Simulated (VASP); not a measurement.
Input of a VASP 6.6.1 run:

File INCAR:

```
SYSTEM = BN
PREC = Accurate
ENCUT = 600
EDIFF = 1E-6
ISMEAR = 0
SIGMA = 0.02
LREAL = .FALSE.
LASPH = .TRUE.
NELM = 120
ALGO = Normal
ISIF = 2
LWAVE = .FALSE.
LCHARG = .TRUE.
GGA = PE
LELF = .TRUE.
LVHAR = .TRUE.
NBANDS = 11
GGA_COMPAT = .FALSE.
```

KPOINTS

```
Automatic mesh
0
G
  12 12 12
  0 0 0
```

File POSCAR:

```
BN
1.0
    0.0000000000      1.8305402035      1.8305402035
    1.8305402035      0.0000000000      1.8305402035
    1.8305402035      1.8305402035      0.0000000000
B N
1 1
Direct
    0.0000000000      0.0000000000      0.0000000000
    0.2500000000      0.2500000000      0.2500000000
```

Potentials or basis: VASP PAW PBE potentials, release 64 (B, N).

Run with:

```bash
$ cat potpaw_PBE.64/B/POTCAR potpaw_PBE.64/N/POTCAR > POTCAR
$ mpirun -np 1 vasp_std > vasp.out
```

Estimate the pressure.

-10.6 GPa.

Predict the band gap on the k mesh.

4.42 eV (least direct gap 8.64 eV).

Caveat: the cell stands under tension. Expect the measured gap to be larger: semilocal functionals such as PBE lack the derivative discontinuity.

Time and hardware: the PBE single point behind this (2 atoms in its input) needed 11 s (wall time) on one MPI rank of Intel Xeon 8481C. The host was shared with other jobs, which can slow a run.
